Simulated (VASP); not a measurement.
# C8N in VASP: notebook

Runs on C8N. Level: PBE+D3(BJ). Tasks: single point.

All numbers are computed with VASP 6.6.1; they aren't measurements. Logs are shortened: lines on timing, memory, paths and dates and some standing lists are left out, and cuts for length are marked.

## Step 1: The cell of the first run

The cell holds a slab with vacuum, 18 atoms: a = 4.930 Å, b = 4.413 Å, c = 23.615 Å, α = 90.00°, β = 90.00°, γ = 90.11°.

## Step 2: Single point, PBE+D3(BJ)

File INCAR:

```
PREC = Accurate ; ENCUT = 520
EDIFF = 1E-6 ; ISMEAR = 0
SIGMA = 0.05 ; LREAL = Auto
LASPH = True ; NELM = 80
ALGO = Normal ; ISIF = 2
LWAVE = False ; LCHARG = False
LDIPOL = True ; IDIPOL = 3
DIPOL = 0.5 0.5 0.314 ; GGA = PE
IVDW = 12 ; NBANDS = 52
```

File KPOINTS:

```
regular mesh
0
Gamma
  6 6 1
```

File POSCAR:

```
C8N
1.0
    4.9298867130      0.0000000000      0.0000000000
   -0.0081547558      4.4132984516      0.0000000000
    0.0000000000      0.0000000000     23.6150337471
C N
16 2
Direct
    0.3745684085      0.7405378974      0.1693836241
    0.8745684085      0.7405378974      0.1693836241
    0.1243974091      0.6365956441      0.1924179608
    0.6243974091      0.6365956441      0.1924179608
    0.1240513173      0.4291046681      0.2385492690
    0.6240513173      0.4291046681      0.2385492690
    0.3738803179      0.3251624149      0.2615836057
    0.8738803179      0.3251624149      0.2615836057
    0.3735338584      0.1126520408      0.3077166148
    0.8735338584      0.1126520408      0.3077166148
    0.1233638388      0.0072945126      0.3296949545
    0.6233638388      0.0072945126      0.3296949545
    0.1229920122      0.7810454900      0.3756054437
    0.6229920122      0.7810454900      0.3756054437
    0.3728273188      0.6826774530      0.3944535437
    0.8728273188      0.6826774530      0.3944535437
    0.7478273188      0.6826774530      0.5299604430
    0.7478273188      0.6826774530      0.5765409397
```

Potentials or basis: VASP PAW PBE potentials, release 64 (C, N).

Run with:

```bash
cat potpaw_PBE.64/C/POTCAR potpaw_PBE.64/N/POTCAR > POTCAR
mpirun -np 1 vasp_std > vasp.out
```

OUTCAR:

```text
PREC = Accurate
   ENCUT = 520
   EDIFF = 1E-6
   ISMEAR = 0
   LREAL = Auto
   LASPH = True
   NELM = 80
   ISIF = 2
   GGA = PE
   IVDW = 12
 IVDW          = 12

 ion  position               nearest neighbor table
   1  0.375  0.741  0.169-   3 1.42   4 1.42
   2  0.875  0.741  0.169-   4 1.42   3 1.42
   3  0.124  0.637  0.192-   1 1.42   2 1.42   5 1.42
   4  0.624  0.637  0.192-   2 1.42   1 1.42   6 1.42
   5  0.124  0.429  0.239-   8 1.42   7 1.42   3 1.42
   6  0.624  0.429  0.239-   7 1.42   8 1.42   4 1.42
   7  0.374  0.325  0.262-   6 1.42   5 1.42   9 1.44
   8  0.874  0.325  0.262-   5 1.42   6 1.42  10 1.44
   9  0.374  0.113  0.308-  11 1.42  12 1.42   7 1.44
  10  0.874  0.113  0.308-  12 1.42  11 1.42   8 1.44
  11  0.123  0.007  0.330-   9 1.42  10 1.42  13 1.47
  12  0.623  0.007  0.330-  10 1.42   9 1.42  14 1.47
  13  0.123  0.781  0.376-  15 1.38  16 1.38  11 1.47
  14  0.623  0.781  0.376-  16 1.38  15 1.38  12 1.47
  15  0.373  0.683  0.394-  13 1.38  14 1.38
  16  0.873  0.683  0.394-  14 1.38  13 1.38
  17  0.748  0.683  0.530-  18 1.10
  18  0.748  0.683  0.577-  17 1.10

  Warning from LATTYP: Monoclinic adjustment (A1->A3, A2->A1, A3->A2)!
  LATTYP: Found a simple monoclinic cell.
 ALAT       =     4.4133059856
 B/A-ratio  =     5.3508716196
 C/A-ratio  =     1.1170507391
 COS(beta)  =    -0.0018477658

  Lattice vectors:

 A1 = (  -0.0081547558,   4.4132984516,   0.0000000000)
 A2 = (   0.0000000000,   0.0000000000,  23.6150337471)
 A3 = (   4.9298867130,   0.0000000000,   0.0000000000)

Analysis of symmetry for initial positions (statically):
=====================================================================
 Subroutine PRICEL returns:
 Original cell was already a primitive cell.

 Routine SETGRP: Setting up the symmetry group for a
 simple monoclinic supercell.

 Subroutine GETGRP returns: Found  1 space group operations
 (whereof  1 operations were pure point group operations)
 out of a pool of  4 trial point group operations.

The static configuration has the point symmetry C_1 .

Analysis of symmetry for dynamics (positions and initial velocities):
=====================================================================
 Subroutine PRICEL returns:
 Original cell was already a primitive cell.

 Routine SETGRP: Setting up the symmetry group for a
 simple monoclinic supercell.

 Subroutine GETGRP returns: Found  1 space group operations
 (whereof  1 operations were pure point group operations)
[... 141 lines left out ...]
   NUPDOWN=      -1.0000    fix difference up-down
   EMIN   =  10.00;   EMAX   =-10.00  energy-range for DOS
   EFERMI =   0.00;   METHOD = LEGACY
   ISMEAR =     0;   SIGMA  =   0.05  broadening in eV -4-tet -1-fermi 0-gaus
   EFERMI_NEDOS =   21; number of points for ismear=-14 and -15
   IALGO  =     38    algorithm
   IMIX   =      4    mixing-type and parameters
     AMIX     =   0.40;   BMIX     =  1.00
     AMIX_MAG =   1.60;   BMIX_MAG =  1.00
  volume/ion in A,a.u.               =      28.54       192.63
  Fermi-wavevector in a.u.,A,eV,Ry     =   0.858135  1.621641 10.019280  0.736396
  Thomas-Fermi vector in A             =   1.975294
   LORBIT       =      0    0 simple, 1 ext, 2 COOP (PROOUT), +10 PAW based schemes
   GGA     = PE    functional components
   LHFCALC =     F    Hartree Fock is set to
   AEXX    =    0.0000 exact exchange contribution
   IVDW    =    12    specifies the selected vdW correction
   LEPSILON=     F    determine dielectric tensor
   LRPA    =     F    only Hartree local field effects (RPA)
 non-spin polarized calculation
 Gauss-broadening in eV      SIGMA  =   0.05
  energy-cutoff  :      520.00
  volume of cell :      513.79
 maximum number of plane-waves:     13888
 NGX is ok and might be reduce to    40

 dipolmoment           0.000000      0.000000      0.363040 electrons x Angstroem

 number of electron      74.0000005 magnetization

 dipolmoment           0.000000      0.000000     -0.073825 electrons x Angstroem

 Free energy of the ion-electron system (eV)
  ---------------------------------------------------
  ext. energy  EPLUGINS =         0.00000000
  ---------------------------------------------------
  free energy    TOTEN  =      -151.02615255 eV

  energy without entropy =     -151.00304716  energy(sigma->0) =     -151.01459986

 E-fermi :  -2.8432     XC(G=0):  -4.2066

 val. band max:       -2.8491100933   @ k =   0.5000  -0.0000   0.0000
 cond. band min:      -2.8421732338   @ k =   0.5000   0.1667   0.0000
 fundamental gap:      0.0069368595
 Fermi energy:        -2.8431874224

 k-point     1 :       0.0000    0.0000    0.0000
  band No.  band energies     occupation
      1     -25.7392      2.00000
      2     -21.8923      2.00000
      3     -20.7608      2.00000
      4     -19.1203      2.00000
      5     -17.6387      2.00000
      6     -17.6064      2.00000
[... 1029 lines left out ...]
     48       4.2181      0.00000
     49       4.6684      0.00000
 [bands above 49 left out]

------------------------ aborting loop because EDIFF is reached ----------------------------------------

 vacuum level on the upper side and lower side of the slab       (xc-potential included)        -0.435         0.152

 Edisp (eV)   -1.94509

 E8    (eV) :    -0.5713

  FORCE on cell =-STRESS in cart. coord.  units (eV):
  Direction    XX          YY          ZZ          XY          YZ          ZX
  --------------------------------------------------------------------------------------
  -------------------------------------------------------------------------------------
  Total       2.54068    -0.15830     2.01667    -0.00100    -0.22620    -0.04599
  in kB       7.92268    -0.49364     6.28864    -0.00312    -0.70535    -0.14343
  external pressure =        4.57 kB  Pullay stress =        0.00 kB

 VOLUME and BASIS-vectors are now :
 -----------------------------------------------------------------------------
  energy-cutoff  :      520.00
  volume of cell :      513.79
      direct lattice vectors                 reciprocal lattice vectors
     4.929886713  0.000000000  0.000000000     0.202844418  0.000374810  0.000000000
    -0.008154756  4.413298452  0.000000000     0.000000000  0.226587894  0.000000000
     0.000000000  0.000000000 23.615033747     0.000000000  0.000000000  0.042345906

 POSITION                                       TOTAL-FORCE (eV/Angst)
 -----------------------------------------------------------------------------------
      1.84054      3.26821      4.00000        -0.006120     -1.163761      1.521348
      4.30548      3.26821      4.00000         0.008105     -1.168742      1.519805
      0.60807      2.80949      4.54396         0.000792      1.859250     -2.297996
      3.07302      2.80949      4.54396        -0.001029      1.871021     -2.310531
      0.60806      1.89377      5.63335         0.002656     -0.839442      0.990167
      3.07300      1.89377      5.63335         0.002597     -0.843192      0.988379
[... 10 lines left out ...]
      3.68114      3.01286     12.51503        -0.029578      0.010225     -2.146527
      3.68114      3.01286     13.61503         0.009585     -0.007650      2.123113
 -----------------------------------------------------------------------------------
    total drift:                                0.003646     -0.002839      0.016468

  FREE ENERGIE OF THE ION-ELECTRON SYSTEM (eV)
  ---------------------------------------------------
  free  energy   TOTEN  =      -152.9712431606 eV

  energy  without entropy=     -152.9481377674  energy(sigma->0) =     -152.95969046

 vacuum level on the upper side and lower side of the slab         2.745         3.353
```

OSZICAR:

```text
N       E                     dE             d eps       ncg     rms          rms(c)
DAV:   1     0.593656917878E+03    0.59366E+03   -0.30544E+04  2096   0.114E+03
DAV:   2    -0.689083657813E+02   -0.66257E+03   -0.64062E+03  2968   0.274E+02
DAV:   3    -0.157779336497E+03   -0.88871E+02   -0.87924E+02  2464   0.105E+02
[... 21 lines left out ...]
DAV:  25    -0.151026141973E+03   -0.15779E-04   -0.12759E-06  1632   0.297E-03    0.193E-03
DAV:  26    -0.151026147185E+03   -0.52121E-05   -0.32402E-07  1532   0.151E-03    0.877E-04
DAV:  27    -0.151026150871E+03   -0.36862E-05   -0.11514E-07  1532   0.104E-03    0.452E-04
DAV:  28    -0.151026152136E+03   -0.12651E-05   -0.57996E-08  1408   0.683E-04    0.599E-04
DAV:  29    -0.151026152553E+03   -0.41691E-06   -0.39321E-08  1480   0.446E-04
   1 F= -.15297124E+03 E0= -.15295969E+03  d E =-.231054E-01
```

stdout:

```text
POSCAR found type information on POSCAR C N
 POSCAR found :  2 types and      18 ions
 scaLAPACK will be used
 LDA part: xc-table for (Slater+PW92), standard interpolation
 POSCAR, INCAR and KPOINTS ok, starting setup
 FFT: planning ... GRIDC
 FFT: planning ... GRID_SOFT
 FFT: planning ... GRID
 WAVECAR not read
 entering main loop
```

Wall time 15 min (1 thread of AMD EPYC 9R45 (Zen 5), shared host); peak memory 0.69 GiB.

What came out:

| Property | Result |
| --- | --- |
| Free energy | -152.9712 eV |
| Largest force | 2.973 eV/Å |
| Band gap on the k mesh | zero (bands 37 and 38 overlap by 0.04 eV) |
| Dispersion energy per atom | -0.108 eV |

Forces in eV/Å, atoms in the order of the input:
```
C   -0.006 -1.164  1.521
C    0.008 -1.169  1.520
C    0.001  1.859 -2.298
C   -0.001  1.871 -2.311
C    0.003 -0.839  0.990
C    0.003 -0.843  0.988
C    0.003  0.155 -0.211
C    0.001  0.159 -0.208
C   -0.023 -0.030  0.000
C    0.013 -0.021 -0.004
C   -0.015  0.047 -0.054
C    0.017  0.019 -0.033
C   -0.002  0.028 -0.001
C   -0.011 -0.088  0.132
C   -0.048 -0.018  0.082
C    0.077  0.032 -0.089
N   -0.030  0.010 -2.147
N    0.010 -0.008  2.123
```

Levels at points of the mesh, in eV from the Fermi level:
```csv
k point,band 33,band 34,band 35,band 36,band 37,band 38,band 39,band 40,band 41,band 42
"(0.00, 0.00, 0.00)",-2.10,-1.71,-0.57,-0.31,-0.09,0.29,0.55,1.06,1.80,2.15
"(0.50, 0.00, 0.00)",-3.47,-1.84,-1.84,-0.18,-0.16,-0.02,-0.01,2.62,2.63,3.41
"(0.00, 0.50, 0.00)",-2.27,-1.89,-0.55,-0.31,-0.02,0.37,0.43,0.99,2.54,3.01
"(0.50, 0.50, 0.00)",-2.56,-0.99,-0.99,-0.11,-0.10,0.02,0.03,2.24,2.24,3.38
```

Caveat: the standard files for N, O and F lose accuracy on very short bonds.

## Step 3: Single point, PBE+D3(BJ)

File INCAR:

```
SYSTEM = C8N
PREC = Accurate ; ENCUT = 520
EDIFF = 1E-7 ; ISMEAR = 0
SIGMA = 0.05 ; LREAL = Auto
LASPH = .True. ; NELM = 80
ALGO = Normal ; ISIF = 2
LWAVE = .False. ; LCHARG = .False.
LDIPOL = .True. ; IDIPOL = 3
DIPOL = 0.5 0.5 0.314 ; GGA = PE
IVDW = 12 ; NBANDS = 52
```

File KPOINTS:

```
regular mesh
0
Gamma
  6 6 1
  0 0 0
```

POSCAR, as its differences from that of step 2:

```diff
@@ -24,3 +24,3 @@
     0.8728273188      0.6826774530      0.3944535437
-    0.7478273188      0.6826774530      0.5299604430
-    0.7478273188      0.6826774530      0.5765409397
+    0.7478273188      1.1826774530      0.5299604430
+    0.7478273188      1.1826774530      0.5765409397
```

Potentials or basis: VASP PAW PBE potentials, release 64 (C, N).

Run with:

```bash
cat potpaw_PBE.64/C/POTCAR potpaw_PBE.64/N/POTCAR > POTCAR
mpirun -np 1 vasp_std > vasp.out
```

OUTCAR:

```text
SYSTEM = C8N
   PREC = Accurate
   ENCUT = 520
   EDIFF = 1E-7
   ISMEAR = 0
   LREAL = Auto
   LASPH = .True.
   NELM = 80
   ISIF = 2
   GGA = PE
   IVDW = 12
 IVDW          = 12

 ion  position               nearest neighbor table
   1  0.375  0.741  0.169-   3 1.42   4 1.42
   2  0.875  0.741  0.169-   4 1.42   3 1.42
   3  0.124  0.637  0.192-   1 1.42   2 1.42   5 1.42
   4  0.624  0.637  0.192-   2 1.42   1 1.42   6 1.42
   5  0.124  0.429  0.239-   8 1.42   7 1.42   3 1.42
   6  0.624  0.429  0.239-   7 1.42   8 1.42   4 1.42
   7  0.374  0.325  0.262-   6 1.42   5 1.42   9 1.44
   8  0.874  0.325  0.262-   5 1.42   6 1.42  10 1.44
   9  0.374  0.113  0.308-  11 1.42  12 1.42   7 1.44
[... 1290 lines left out ...]
  in kB       7.86124    -0.51081     5.86767     0.00880    -0.75641     0.00105
  external pressure =        4.41 kB  Pullay stress =        0.00 kB

 VOLUME and BASIS-vectors are now :
 -----------------------------------------------------------------------------
  energy-cutoff  :      520.00
  volume of cell :      513.79
      direct lattice vectors                 reciprocal lattice vectors
     4.929886713  0.000000000  0.000000000     0.202844418  0.000374810  0.000000000
    -0.008154756  4.413298452  0.000000000     0.000000000  0.226587894  0.000000000
     0.000000000  0.000000000 23.615033747     0.000000000  0.000000000  0.042345906

 POSITION                                       TOTAL-FORCE (eV/Angst)
 -----------------------------------------------------------------------------------
      1.84054      3.26821      4.00000        -0.001849     -1.164160      1.517350
      4.30548      3.26821      4.00000         0.003746     -1.165567      1.517741
      0.60807      2.80949      4.54396         0.000387      1.863448     -2.299621
      3.07302      2.80949      4.54396        -0.000480      1.867208     -2.303996
      0.60806      1.89377      5.63335         0.002829     -0.840724      0.990441
      3.07300      1.89377      5.63335         0.002408     -0.840818      0.990114
[... 10 lines left out ...]
      3.68521      0.80621     12.51503        -0.003739     -0.009356     -2.162586
      3.68521      0.80621     13.61503         0.000886      0.007880      2.104177
 -----------------------------------------------------------------------------------
    total drift:                                0.003644     -0.002851      0.016448

  FREE ENERGIE OF THE ION-ELECTRON SYSTEM (eV)
  ---------------------------------------------------
  free  energy   TOTEN  =      -152.9776826478 eV

  energy  without entropy=     -152.9544651418  energy(sigma->0) =     -152.96607389

 vacuum level on the upper side and lower side of the slab         2.881         3.402
```

Wall time 17 min (1 thread of AMD EPYC 9R45 (Zen 5), shared host); peak memory 0.69 GiB.

Results:

| Item | Value |
| --- | --- |
| Free energy | -152.9777 eV |
| Largest force | 2.966 eV/Å |
| Band gap on the k mesh | zero (bands 37 and 38 overlap by 0.03 eV) |
| Dispersion energy per atom | -0.108 eV |

Forces in eV/Å, atoms in the order of the input:
```
C   -0.002 -1.164  1.517
C    0.004 -1.166  1.518
C    0.000  1.863 -2.300
C    0.000  1.867 -2.304
C    0.003 -0.841  0.990
C    0.002 -0.841  0.990
C    0.002  0.154 -0.212
C    0.002  0.154 -0.212
C   -0.010 -0.025 -0.001
C    0.000 -0.021 -0.001
C   -0.003  0.040 -0.041
C    0.005  0.033 -0.031
C   -0.006 -0.016  0.036
C   -0.006 -0.050  0.069
C   -0.006 -0.008  0.035
C    0.019  0.021  0.004
N   -0.004 -0.009 -2.163
N    0.001  0.008  2.104
```

Levels at points of the mesh, in eV from the Fermi level:
```tsv
k point	band 35	band 36	band 37	band 38	band 39	band 40
(0.00, 0.00, 0.00)	-0.55	-0.31	-0.09	0.28	0.57	1.06
(0.50, 0.00, 0.00)	-1.83	-0.17	-0.16	-0.01	-0.01	2.63
(0.00, 0.50, 0.00)	-0.53	-0.31	-0.03	0.36	0.44	1.00
(0.50, 0.50, 0.00)	-0.99	-0.10	-0.10	0.02	0.03	2.25
```

Caveat: the standard files for N, O and F lose accuracy on very short bonds.
